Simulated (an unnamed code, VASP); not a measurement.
# GaSb: VASP beside the unnamed code

```xyz
2
Lattice="0.0482 3.0927 3.0927 3.0927 0.0482 3.0927 3.0927 3.0927 0.0482" Properties=species:S:1:pos:R:3 pbc="T T T"
Ga    0.0067    0.0067    0.0067
Sb    1.5517    1.5517    1.5517
```

Change from the starting cell: strained cell.

Alike in both runs: functional PBEsol; k mesh 12 × 12 × 12; occupations gaussian, width 0.1 eV; no spin polarisation.

The unnamed code relaxed the structure, and its values are those at the end. VASP's run is a single point on that final structure, the one shown.

```csv
,VASP,unnamed code
version,VASP 6.6.1,unnamed code
potentials or method,"VASP PAW PBE potentials, release 64 (Ga_d, Sb), cutoff 500 eV","scalar-relativistic, plane waves, PAW"
valence electrons in the cell,18,28
```

```csv
,VASP,unnamed code,unnamed code less VASP
gap on the k mesh at the Fermi level (eV),none,none,-
pressure (GPa),-0.5,-0.6,-0.09
```

VASP's potentials were made for PBE, not for PBEsol. A gap of «none» marks a metal or a gap that the smearing closes. The functional is the same, so the differences come from potentials, cutoffs and numerics. VASP's potentials hold 18 valence electrons a cell and the unnamed code's 28, so a difference there can come from the potentials and not from the codes. The unnamed code's warnings: stress scf threshold loose.

Spin-orbit coupling is off throughout.

Time and hardware:

|  | VASP | unnamed code |
| --- | --- | --- |
| wall time | not given | 7.9 s |
| run on | 1 core | 4 threads |
| processor | Intel Xeon 6975P-C | Intel Xeon Platinum 8259CL (Skylake/Cascade Lake) |
| launch command | `mpirun -np 1 vasp_std > vasp.out` | `dft run input.yaml --threads 4 --pin off --max-ram 8192MiB --backend cpu --events-out ev --progress --plain --runs-dir out` |

Each run was timed once on a shared host, so it is rough. The unnamed code's time covers its whole relaxation, of 2 steps. The unnamed code was a development build. These times show the scale of the cost.
